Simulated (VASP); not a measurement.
Here is a VASP 6.6.1 calculation.

Contents of POSCAR:

```
Te2Mo
1.0
    3.5613614769      0.0000000000      0.0000000000
   -1.7806807384      3.0842295110      0.0000000000
    0.0000000000      0.0000000000     31.5341825584
Mo Te
1 2
Direct
    0.3333333333      0.6666666667      0.2854045759
    0.6666666667      0.3333333333      0.3421377290
    0.6666666667      0.3333333333      0.2286714228
```

INCAR.step1

```
SYSTEM = Te2Mo
PREC = Accurate
ENCUT = 520
ISMEAR = 0
SIGMA = 0.01
LREAL = .False.
LASPH = .True.
NELM = 80
LDIPOL = .True.
IDIPOL = 3
DIPOL = 0.5 0.5 0.285
NBANDS = 20
GGA = PE
ALGO = Normal
EDIFF = 1E-4
LWAVE = .True.
LCHARG = .False.
```

Contents of INCAR.step2:

```
SYSTEM = Te2Mo
PREC = Accurate
ENCUT = 520
EDIFF = 1E-7
ISMEAR = 0
SIGMA = 0.01
LREAL = .False.
LASPH = .True.
NELM = 80
ALGO = Normal
ISIF = 2
LWAVE = .False.
LCHARG = .False.
LDIPOL = .True.
IDIPOL = 3
DIPOL = 0.5 0.5 0.285
METAGGA = R2SCAN
LMIXTAU = .True.
NBANDS = 20
ISTART = 1
```

The input KPOINTS:

```
Automatic mesh
0
Gamma
  6 6 1
  0 0 0
```

Potentials or basis: VASP PAW PBE potentials, release 64 (Mo_sv, Te).

Run with:

```bash
$ cat potpaw_PBE.64/Mo_sv/POTCAR potpaw_PBE.64/Te/POTCAR > POTCAR
$ cp INCAR.step1 INCAR
$ mpirun -np 1 vasp_std > vasp.out
$ cp INCAR.step2 INCAR
$ mpirun -np 1 vasp_std > vasp.out
```

Task: What does it give for the largest force?

Result: 0.031 eV/Å.

Task: Predict the band gap on the k mesh.

Result: 1.12 eV.

Forces on the atoms (eV/Å):
```
Mo   0.000  0.000  0.000
Te   0.000  0.000  0.031
Te   0.000  0.000 -0.031
```

Caveat: the PAW data sets were made with another functional, which shifts forces and pressure a little; spin-orbit coupling is left out, which moves the levels of the heavy elements.

The r2SCAN single point behind this (3 atoms in its input) needed 19 min of wall time on one MPI rank of Intel Xeon 8259CL. The host was shared with other jobs, which can slow a run.
